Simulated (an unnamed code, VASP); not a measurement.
## Two plane-wave programs on MnSnF6

File INCAR:

```
SYSTEM = MnSnF6
ALGO = Normal ; EDIFF = 1E-7
ENCUT = 520 ; GGA = CA
ISIF = 2 ; ISMEAR = 0
ISPIN = 2 ; LASPH = .TRUE.
LCHARG = .FALSE. ; LDAU = .TRUE.
LDAUJ = 0 0 0 ; LDAUL = 2 -1 -1
LDAUPRINT = 1 ; LDAUTYPE = 2
LDAUU = 2 0 0 ; LMAXMIX = 4
LORBIT = 11 ; LREAL = .FALSE.
LWAVE = .FALSE. ; MAGMOM = 5 0 0 0 0 0 0 0
NBANDS = 48 ; NELM = 150
PREC = Accurate ; SIGMA = 0.05
```

The input KPOINTS:

```
k-points
0
G
  4 4 4
  0 0 0
```

Contents of POSCAR:

```
MnSnF6
1.0
    2.7049981200      1.5617313900      4.7119995300
   -2.7049981200      1.5617313900      4.7119995300
    0.0000000000     -3.1234627800      4.7119995300
Mn Sn F
1 1 6
Direct
    0.5000000000      0.5000000000      0.5000000000
    0.0000000000      0.0000000000      0.0000000000
    0.4210000000      0.8090000000      0.0190000000
    0.0190000000      0.4210000000      0.8090000000
    0.8090000000      0.0190000000      0.4210000000
    0.5790000000      0.1910000000      0.9810000000
    0.9810000000      0.5790000000      0.1910000000
    0.1910000000      0.9810000000      0.5790000000
```

Input for the unnamed code:

```yaml
crystal:
  lattice:
    - [2.70499812, 1.56173139, 4.71199953]
    - [-2.70499812, 1.56173139, 4.71199953]
    - [0.0, -3.12346278, 4.71199953]
  atoms:
    - { symbol: Mn, position: [0.5, 0.5, 0.5], spin: 5.0 }
    - { symbol: Sn, position: [0.0, 0.0, 0.0] }
    - { symbol: F, position: [0.421, 0.809, 0.019] }
    - { symbol: F, position: [0.019, 0.421, 0.809] }
    - { symbol: F, position: [0.809, 0.019, 0.421] }
    - { symbol: F, position: [0.579, 0.191, 0.981] }
    - { symbol: F, position: [0.981, 0.579, 0.191] }
    - { symbol: F, position: [0.191, 0.981, 0.579] }
basis:
  ecutwfc: 420
  ecutrho_ratio: 4
kpoints:
  mp_grid: { grid: [4, 4, 4] }
hamiltonian:
  xc: lda
  hubbard: { sites: [{ site: 0, l: d, u_eff: 2.0 }] }
scf:
  occupations: { method: gaussian, width: 0.05 }
  lower_state_search: "off"
  max_iter: 150
output:
  forces: true
  stress: true
  eigenvalues: true
  populations: true
  hubbard: { sites: [{ site: 0, l: d }] }
magnetization:
  spin_polarized: true
```

Alike in both runs: task single point; functional LDA; k mesh 4 × 4 × 4; occupations gaussian, width 0.05 eV; collinear spin; Hubbard terms Mn d U = 2.0 eV.

|  | VASP | unnamed code |
| --- | --- | --- |
| version | VASP 6.6.1 | unnamed code |
| potentials or method | VASP PAW LDA potentials, release 64 (Mn_pv, Sn_d, F), cutoff 520 eV | scalar-relativistic, plane waves, PAW |
| valence electrons in the cell | 69 | 71 |

```tsv
	VASP	unnamed code	unnamed code less VASP
gap on the k mesh at the Fermi level (eV)	2.82	2.87	+0.047
least direct gap on the mesh (eV)	2.88	2.94	+0.063
pressure (GPa)	-14.9	-15.1	-0.22
traceless stress, the component that is largest in VASP (GPa)	3.77	3.75	-0.014
rms of the force components (eV/Å)	0.688	0.716	+0.0277
net moment per atom (μB)	0.62	0.62	0.000
size of the moment on the site where the two differ most (μB)	4.66	4.52	-0.147
```

LDA's correlation is that of Perdew and Zunger in VASP and of Perdew and Wang (1992) in the unnamed code. Site moments also hang on the region over which each program counts them. The programs project onto different local orbitals, so the same U acts differently, and such runs can settle in different states. Atom by atom the forces differ by 0.057 eV/Å (rms over components). VASP's potentials hold 69 valence electrons a cell and the unnamed code's 71, so a difference there can come from the potentials and not from the codes.

How long it took:

- unnamed code: 2.8 s of wall time on 4 threads of an Intel Xeon 6975P-C (Granite Rapids), started by `dft run input.yaml --threads 4 --pin off --max-ram 6144MiB --backend cpu --events-out ev --progress --plain --runs-dir out`.

Each time is that of a single run on a host shared with other jobs, which can slow it. A run may also have computed things that aren't shown. The unnamed code was a development build. These times show the scale of the cost.
